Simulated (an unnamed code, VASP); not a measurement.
# One calculation of Ge, two programs

```xyz
5
Lattice="2.7294 0.0000 0.0000 0.0000 5.6846 0.0000 0.0000 0.0000 6.9944" Properties=species:S:1:pos:R:3 pbc="T T T"
Ge    1.3647    4.3808    2.1917
Ge    1.3647    1.3038    2.1917
Ge    1.3647    4.3808    4.8027
Ge    1.3647    1.3038    4.8027
Ge    1.3647    2.8423    0.0000
```

Alike in both runs: functional PBE; k mesh 14 × 8 × 6; occupations gaussian, width 0.1 eV; no spin polarisation.

The unnamed code relaxed the structure, and its values are those at the end. VASP's run is a single point on that final structure, the one shown.

|  | VASP | unnamed code |
| --- | --- | --- |
| version | VASP 6.6.1 | unnamed code |
| potentials or method | VASP PAW PBE potentials, release 64 (Ge_d) | scalar-relativistic, plane waves, PAW |
| plane-wave cutoff (eV) | 520 | 420 |
| valence electrons in the cell | 70 | 70 |

```csv
,VASP,unnamed code,unnamed code less VASP
gap on the k mesh at the Fermi level (eV),none,none,-
pressure (GPa),0.0,0.0,-0.02
```

A gap of «none» marks a metal or a gap that the smearing closes.

How long it took:

|  | unnamed code | VASP |
| --- | --- | --- |
| wall time | 283 s | not given |
| run on | 1 thread | 1 core |
| processor | Arm Neoverse V1 | Intel Xeon 8259CL |
| launch command | `dft run input.yaml --threads 1 --pin off --max-ram 2560MiB --backend cpu --events-out ev --progress --plain --runs-dir out` | `mpirun -np 1 vasp_std > vasp.out` |

Each run was timed once on a shared host, so it is rough. The unnamed code's time covers its whole relaxation, of 6 steps. The unnamed code was a development build.
